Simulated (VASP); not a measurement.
# SrCl2 (R3m) in VASP: settings compared

Aim: see how the results for SrCl2 move with the level of theory and the settings. Levels: PBEsol, PBE. Tasks: single point.

Everything below comes from runs of VASP 6.6.1. Logs are shortened: lines on timing, memory, paths and dates and some standing lists are left out, and cuts for length are marked.

## Step 1: The cell of the first run

Symmetry: R3m, No. 160, trigonal system. The conventional cell has a = 4.171 Å, b = 4.171 Å, c = 18.405 Å, α = 90.00°, β = 90.00°, γ = 120.00°. Within 3.8 Å of Sr (site symmetry 3m) lie 6 Cl at 2.92 Å. Cl (site symmetry 3m) has 3 Sr at 2.92 Å and 4 Cl at 3.30 to 3.72 Å within 3.8 Å. Within 3.8 Å of Cl (site symmetry 3m) lie 3 Sr at 2.92 Å and 4 Cl at 3.30 to 3.72 Å.

## Step 2: Single point, PBEsol

The input, INCAR:

```
PREC = Accurate
ENCUT = 500
EDIFF = 1E-6
ISMEAR = 0
SIGMA = 0.01
LREAL = F
LASPH = T
NELM = 120
ALGO = Normal
ISIF = 2
LWAVE = F
LCHARG = T
GGA = PS
LELF = T
LVHAR = T
NBANDS = 19
GGA_COMPAT = F
```

The input, KPOINTS:

```
regular mesh
0
Gamma
  4 4 4
```

The input, POSCAR:

```
SrCl2
1.0
    2.0857437787      1.2042047321      6.1350482707
   -2.0857437787      1.2042047321      6.1350482707
    0.0000000000     -2.4084094643      6.1350482707
Sr Cl
1 2
Direct
    0.0002014273      0.0002014273      0.0002014273
    0.4227725672      0.4227725672      0.4227725672
    0.2436926722      0.2436926722      0.2436926722
```

Potentials or basis: VASP PAW PBE potentials, release 64 (Sr_sv, Cl).

Launch:

```sh
> cat potpaw_PBE.64/Sr_sv/POTCAR potpaw_PBE.64/Cl/POTCAR > POTCAR
> mpirun -np 1 vasp_std > vasp.out
```

OUTCAR:

```text
PREC = Accurate
   ENCUT = 500
   EDIFF = 1E-6
   ISMEAR = 0
   LREAL = F
   LASPH = T
   NELM = 120
   ISIF = 2
   GGA = PS

 ion  position               nearest neighbor table
   1  0.000  0.000  0.000-   2 2.92   2 2.92   2 2.92   3 2.92   3 2.92   3 2.92
   2  0.423  0.423  0.423-   1 2.92   1 2.92   1 2.92
   3  0.244  0.244  0.244-   1 2.92   1 2.92   1 2.92

  LATTYP: Found a trigonal (rhomboedric) cell.
 ALAT       =     6.5908461847
 COS(alpha) =     0.7997052543

  Lattice vectors:

 A1 = (   2.0857437787,   1.2042047321,   6.1350482707)
 A2 = (  -2.0857437787,   1.2042047321,   6.1350482707)
 A3 = (   0.0000000000,  -2.4084094643,   6.1350482707)

Analysis of symmetry for initial positions (statically):
=====================================================================
 Subroutine PRICEL returns:
 Original cell was already a primitive cell.

 Routine SETGRP: Setting up the symmetry group for a
 trigonal (rhombohedral) supercell.

 Subroutine GETGRP returns: Found  6 space group operations
 (whereof  6 operations were pure point group operations)
 out of a pool of 12 trial point group operations.

The static configuration has the point symmetry C_3v.

Analysis of symmetry for dynamics (positions and initial velocities):
=====================================================================
 Subroutine PRICEL returns:
 Original cell was already a primitive cell.

 Routine SETGRP: Setting up the symmetry group for a
 trigonal (rhombohedral) supercell.

 Subroutine GETGRP returns: Found  6 space group operations
 (whereof  6 operations were pure point group operations)
 out of a pool of 12 trial point group operations.

The dynamic configuration has the point symmetry C_3v.

 Subroutine INISYM returns: Found  6 space group operations
 (whereof  6 operations are pure point group operations),
 and found     1 'primitive' translations

----------------------------------------------------------------------------------------

                                     Primitive cell

  volume of cell :      92.4550

  direct lattice vectors                    reciprocal lattice vectors
     2.085743779  1.204204732  6.135048271     0.239722638  0.138403929  0.054332634
    -2.085743779  1.204204732  6.135048271    -0.239722638  0.138403929  0.054332634
     0.000000000 -2.408409464  6.135048271     0.000000000 -0.276807859  0.054332634

  length of vectors
     6.590846185  6.590846185  6.590846185     0.282089748  0.282089748  0.282089748

  position of ions in fractional coordinates (direct lattice)
     0.000201427  0.000201427  0.000201427
     0.422772567  0.422772567  0.422772567
     0.243692672  0.243692672  0.243692672

  ion indices of the primitive-cell ions
   primitive index   ion index
                 1           1
                 2           2
                 3           3

----------------------------------------------------------------------------------------

 KPOINTS: regular mesh

Automatic generation of k-mesh.
 Grid dimensions read from file:
 generate k-points for:    4    4    4

 Generating k-lattice:

  Cartesian coordinates                     Fractional coordinates (reciprocal lattice)
     0.059930659  0.034600982  0.013583159     0.250000000  0.000000000  0.000000000
    -0.059930659  0.034600982  0.013583159     0.000000000  0.250000000  0.000000000
     0.000000000 -0.069201965  0.013583159     0.000000000  0.000000000  0.250000000

  Length of vectors
     0.070522437  0.070522437  0.070522437

  Shift w.r.t. Gamma in fractional coordinates (k-lattice)
     0.000000000  0.000000000  0.000000000

 Subroutine IBZKPT returns following result:
 ===========================================

 Found     13 irreducible k-points:

 Following reciprocal coordinates:
            Coordinates               Weight
  0.000000  0.000000  0.000000      1.000000
  0.250000 -0.000000 -0.000000      6.000000
  0.500000 -0.000000 -0.000000      3.000000
  0.250000  0.250000 -0.000000      6.000000
  0.500000  0.250000 -0.000000     12.000000
 -0.250000  0.250000  0.000000      6.000000
  0.500000  0.500000 -0.000000      3.000000
  0.250000  0.250000  0.250000      2.000000
  0.500000  0.250000  0.250000      6.000000
 -0.250000  0.250000  0.250000      6.000000
  0.500000  0.500000  0.250000      6.000000
 -0.250000  0.500000  0.250000      6.000000
  0.500000  0.500000  0.500000      1.000000
   k-points           NKPTS =     13   k-points in BZ     NKDIM =     13   number of bands    NBANDS=     19
   number of dos      NEDOS =    301   number of ions     NIONS =      3
   total plane-waves  NPLWV = 110592
   dimension x,y,z NGX =    48 NGY =   48 NGZ =   48
   dimension x,y,z NGXF=    96 NGYF=   96 NGZF=   96
   ions per type =               1   2
   NGX,Y,Z   is equivalent  to a cutoff of  12.11, 12.11, 12.11 a.u.
   NGXF,Y,Z  is equivalent  to a cutoff of  24.21, 24.21, 24.21 a.u.
 SYSTEM =  unknown system
   PREC   = accura    normal or accurate (medium, high low for compatibility)
   ISTART =      0    job   : 0-new  1-cont  2-samecut
   ICHARG =      2    charge: 1-file 2-atom 10-const
   ISPIN  =      1    spin polarized calculation?
   LNONCOLLINEAR =      F non collinear calculations
   LSORBIT =      F    spin-orbit coupling
   LASPH  =      T    aspherical Exc in radial PAW
   ENCUT  =  500.0 eV  36.75 Ry    6.06 a.u.  12.02 12.02 12.02*2*pi/ulx,y,z
   NELM   =    120;   NELMIN=  2; NELMDL= -5     # of ELM steps
   EDIFF  = 0.1E-05   stopping-criterion for ELM
   LREAL  =      F    real-space projection
   EDIFFG = 0.1E-04   stopping-criterion for IOM
   NSW    =      0    number of steps for IOM
   IBRION =     -1    ionic relax: 0-MD 1-quasi-New 2-CG
   NFREE  =      0    steps in history (QN), initial steepest desc. (CG)
   ISIF   =      2    stress and relaxation
   ISYM   =      2    0-nonsym 1-usesym 2-fastsym
   POTIM  = 0.5000    time-step for ionic-motion
   TEBEG  =    0.0;   TEEND  =   0.0 temperature during run
   PSTRESS=    0.0 pullay stress
   NELECT =      24.0000    total number of electrons
   NUPDOWN=      -1.0000    fix difference up-down
   EMIN   =  10.00;   EMAX   =-10.00  energy-range for DOS
   EFERMI =   0.00;   METHOD = LEGACY
   ISMEAR =     0;   SIGMA  =   0.01  broadening in eV -4-tet -1-fermi 0-gaus
   EFERMI_NEDOS =   21; number of points for ismear=-14 and -15
   IALGO  =     38    algorithm
   IMIX   =      4    mixing-type and parameters
     AMIX     =   0.40;   BMIX     =  1.00
     AMIX_MAG =   1.60;   BMIX_MAG =  1.00
  volume/ion in A,a.u.               =      30.82       207.97
  Fermi-wavevector in a.u.,A,eV,Ry     =   1.044324  1.973485 14.838673  1.090612
  Thomas-Fermi vector in A             =   2.179071
   LORBIT       =      0    0 simple, 1 ext, 2 COOP (PROOUT), +10 PAW based schemes
   GGA     = PS    functional components
   LHFCALC =     F    Hartree Fock is set to
   AEXX    =    0.0000 exact exchange contribution
   IVDW    =     0    specifies the selected vdW correction
   LEPSILON=     F    determine dielectric tensor
   LRPA    =     F    only Hartree local field effects (RPA)
 non-spin polarized calculation
 Gauss-broadening in eV      SIGMA  =   0.01
  energy-cutoff  :      500.00
  volume of cell :       92.46
 maximum number of plane-waves:      2398
   NGX = 23   NGY = 23   NGZ = 23

 number of electron      24.0000000 magnetization

 Free energy of the ion-electron system (eV)
  ---------------------------------------------------
  ext. energy  EPLUGINS =         0.00000000
  ---------------------------------------------------
  free energy    TOTEN  =       -12.67716196 eV

  energy without entropy =      -12.67716196  energy(sigma->0) =      -12.67716196

 E-fermi :  -0.2390     XC(G=0):  -8.0783

 val. band max:       -0.2887696552   @ k =   0.0000   0.0000   0.0000
 cond. band min:       3.8754311705   @ k =   0.0000   0.0000   0.0000
 fundamental gap:      4.1642008258
 Fermi energy:        -0.2389735317

 k-point     1 :       0.0000    0.0000    0.0000
  band No.  band energies     occupation
      1     -33.4985      2.00000
      2     -15.7572      2.00000
      3     -15.4939      2.00000
      4     -15.4939      2.00000
      5     -13.6003      2.00000
      6     -12.7523      2.00000
[... 11 lines left out ...]
     18       6.6356      0.00000
     19       7.5030      0.00000

 k-point     2 :       0.2500   -0.0000   -0.0000
  band No.  band energies     occupation
      1     -33.4902      2.00000
      2     -15.7587      2.00000
      3     -15.6482      2.00000
      4     -15.5244      2.00000
      5     -13.3066      2.00000
      6     -12.9065      2.00000
[... 11 lines left out ...]
     18       7.2765      0.00000
     19       9.0608      0.00000

 k-point     3 :       0.5000   -0.0000   -0.0000
  band No.  band energies     occupation
      1     -33.4818      2.00000
      2     -15.9731      2.00000
      3     -15.5546      2.00000
      4     -15.5268      2.00000
      5     -13.0779      2.00000
      6     -13.0545      2.00000
[... 11 lines left out ...]
     18       7.8565      0.00000
     19       8.9273      0.00000

 k-point     4 :       0.2500    0.2500   -0.0000
  band No.  band energies     occupation
      1     -33.4902      2.00000
      2     -15.7573      2.00000
      3     -15.6508      2.00000
      4     -15.5245      2.00000
      5     -13.2855      2.00000
      6     -12.9292      2.00000
[... 11 lines left out ...]
     18       7.2504      0.00000
     19       8.9935      0.00000

 k-point     5 :       0.5000    0.2500   -0.0000
  band No.  band energies     occupation
      1     -33.4818      2.00000
      2     -15.9230      2.00000
      3     -15.6124      2.00000
      4     -15.5288      2.00000
      5     -13.1168      2.00000
      6     -13.0077      2.00000
[... 11 lines left out ...]
     18       8.3418      0.00000
     19       9.1597      0.00000

 k-point     6 :      -0.2500    0.2500    0.0000
  band No.  band energies     occupation
      1     -33.4818      2.00000
      2     -15.9249      2.00000
      3     -15.6123      2.00000
      4     -15.5268      2.00000
      5     -13.0761      2.00000
      6     -13.0480      2.00000
[... 11 lines left out ...]
     18       8.3464      0.00000
     19       9.1364      0.00000

 k-point     7 :       0.5000    0.5000   -0.0000
  band No.  band energies     occupation
      1     -33.4818      2.00000
      2     -15.9690      2.00000
      3     -15.5548      2.00000
      4     -15.5296      2.00000
      5     -13.1404      2.00000
      6     -12.9973      2.00000
[... 11 lines left out ...]
     18       8.0180      0.00000
     19       8.8392      0.00000

 k-point     8 :       0.2500    0.2500    0.2500
  band No.  band energies     occupation
      1     -33.4985      2.00000
      2     -15.7679      2.00000
      3     -15.4940      2.00000
      4     -15.4940      2.00000
      5     -13.5203      2.00000
      6     -12.8333      2.00000
[... 11 lines left out ...]
     18       6.6624      0.00000
     19       6.9743      0.00000

 k-point     9 :       0.5000    0.2500    0.2500
  band No.  band energies     occupation
      1     -33.4902      2.00000
      2     -15.7552      2.00000
      3     -15.6571      2.00000
      4     -15.5245      2.00000
      5     -13.2284      2.00000
      6     -12.9853      2.00000
[... 11 lines left out ...]
     18       7.3471      0.00000
     19       8.7193      0.00000

 k-point    10 :      -0.2500    0.2500    0.2500
  band No.  band energies     occupation
      1     -33.4818      2.00000
      2     -15.9711      2.00000
      3     -15.5547      2.00000
      4     -15.5282      2.00000
      5     -13.1186      2.00000
      6     -13.0164      2.00000
[... 11 lines left out ...]
     18       7.9259      0.00000
     19       9.1210      0.00000

 k-point    11 :       0.5000    0.5000    0.2500
  band No.  band energies     occupation
      1     -33.4902      2.00000
      2     -15.7537      2.00000
      3     -15.6599      2.00000
      4     -15.5246      2.00000
      5     -13.1887      2.00000
      6     -13.0266      2.00000
[... 11 lines left out ...]
     18       7.3182      0.00000
     19       8.5950      0.00000

 k-point    12 :      -0.2500    0.5000    0.2500
  band No.  band energies     occupation
      1     -33.4818      2.00000
      2     -15.9211      2.00000
      3     -15.6125      2.00000
      4     -15.5308      2.00000
      5     -13.1383      2.00000
      6     -12.9867      2.00000
[... 11 lines left out ...]
     18       8.1741      0.00000
     19       9.3157      0.00000

 k-point    13 :       0.5000    0.5000    0.5000
  band No.  band energies     occupation
      1     -33.4985      2.00000
      2     -15.7784      2.00000
      3     -15.4940      2.00000
      4     -15.4940      2.00000
      5     -13.4161      2.00000
      6     -12.9384      2.00000
[... 11 lines left out ...]
     18       6.7278      0.00000
     19       6.7278      0.00000

------------------------ aborting loop because EDIFF is reached ----------------------------------------

  FORCE on cell =-STRESS in cart. coord.  units (eV):
  Direction    XX          YY          ZZ          XY          YZ          ZX
  --------------------------------------------------------------------------------------
  -------------------------------------------------------------------------------------
  Total       -0.1800457     -0.1800457     -0.2282784      0.0000000      0.0000000      0.0000000
  in kB       -3.1200585     -3.1200585     -3.9558961      0.0000000      0.0000000      0.0000000
  external PRESSURE =      -3.3986710 kB  Pullay stress =       0.0000000 kB

 VOLUME and BASIS-vectors are now :
 -----------------------------------------------------------------------------
  energy-cutoff  :      500.00
  volume of cell :       92.46
      direct lattice vectors                 reciprocal lattice vectors
     2.085743779  1.204204732  6.135048271     0.239722638  0.138403929  0.054332634
    -2.085743779  1.204204732  6.135048271    -0.239722638  0.138403929  0.054332634
     0.000000000 -2.408409464  6.135048271     0.000000000 -0.276807859  0.054332634

 POSITION                                       TOTAL-FORCE (eV/Angst)
 -----------------------------------------------------------------------------------
      0.00000     -0.00000      0.00371         0.000000      0.000000     -0.001103
      0.00000     -0.00000      7.78119         0.000000      0.000000     -0.143336
      0.00000     -0.00000      4.48520         0.000000     -0.000000      0.144439
 -----------------------------------------------------------------------------------
    total drift:                               -0.000000     -0.000000     -0.000028

  FREE ENERGIE OF THE ION-ELECTRON SYSTEM (eV)
  ---------------------------------------------------
  free  energy   TOTEN  =       -12.6771619621 eV

  energy  without entropy=      -12.6771619621  energy(sigma->0) =      -12.67716196
```

Wall time 48 s (1 thread of Intel Xeon (Emerald Rapids), shared host); peak memory 0.31 GiB.

What came out:

| Item | Value |
| --- | --- |
| Free energy | -12.6772 eV |
| Pressure | -0.3 GPa |
| Largest force | 0.144 eV/Å |
| Band gap on the k mesh | 4.16 eV |

Forces on the atoms (eV/Å):
```
Sr   0.000  0.000 -0.001
Cl   0.000  0.000 -0.143
Cl   0.000  0.000  0.144
```

Caveat: the k points lie up to 0.44 Å⁻¹ apart; the PAW data sets were made with another functional, which shifts forces and pressure a little. A k mesh can miss the band edges.

## Step 3: Single point, PBE

The input, INCAR:

```
SYSTEM = SrCl2
PREC = Accurate
ENCUT = 500
EDIFF = 1E-6
ISMEAR = 0
SIGMA = 0.01
LREAL = .FALSE.
LASPH = .TRUE.
NELM = 120
ALGO = Normal
ISIF = 2
LWAVE = .FALSE.
LCHARG = .TRUE.
GGA = PE
LELF = .TRUE.
LVHAR = .TRUE.
NBANDS = 19
GGA_COMPAT = .FALSE.
```

The input, KPOINTS:

```
Automatic mesh
0
G
  4 4 4
  0 0 0
```

POSCAR is that of step 2.

Potentials or basis: VASP PAW PBE potentials, release 64 (Sr_sv, Cl).

Launch:

```sh
> cat potpaw_PBE.64/Sr_sv/POTCAR potpaw_PBE.64/Cl/POTCAR > POTCAR
> mpirun -np 1 vasp_std > vasp.out
```

Run time: 40 s. Hardware: 1 thread of Intel Xeon (Emerald Rapids), shared host; peak memory 0.31 GiB.

Results (log left out):

```
Free energy            : -12.1645 eV
Pressure               : 1.3 GPa
Largest force          : 0.004 eV/Å
Band gap on the k mesh : 4.35 eV
```

Forces in eV/Å, atoms in the order of the input:
```
Sr   0.000  0.000 -0.004
Cl   0.000  0.000  0.000
Cl   0.000  0.000  0.004
```

Levels at points of the mesh, in eV from the valence-band top:
```csv
k point,band 10,band 11,band 12,band 13,band 14,band 15
"(0.00, 0.00, 0.00)",-1.08,-1.08,0.00,4.35,6.23,6.48
"(0.50, 0.00, 0.00)",-1.41,-1.01,-0.35,4.59,6.84,7.49
"(0.50, 0.50, 0.00)",-1.29,-1.21,-0.65,4.50,6.82,7.49
"(0.50, 0.50, 0.50)",-1.04,-0.93,-0.93,5.15,5.87,6.35
```

Caveat: the k points lie up to 0.44 Å⁻¹ apart.
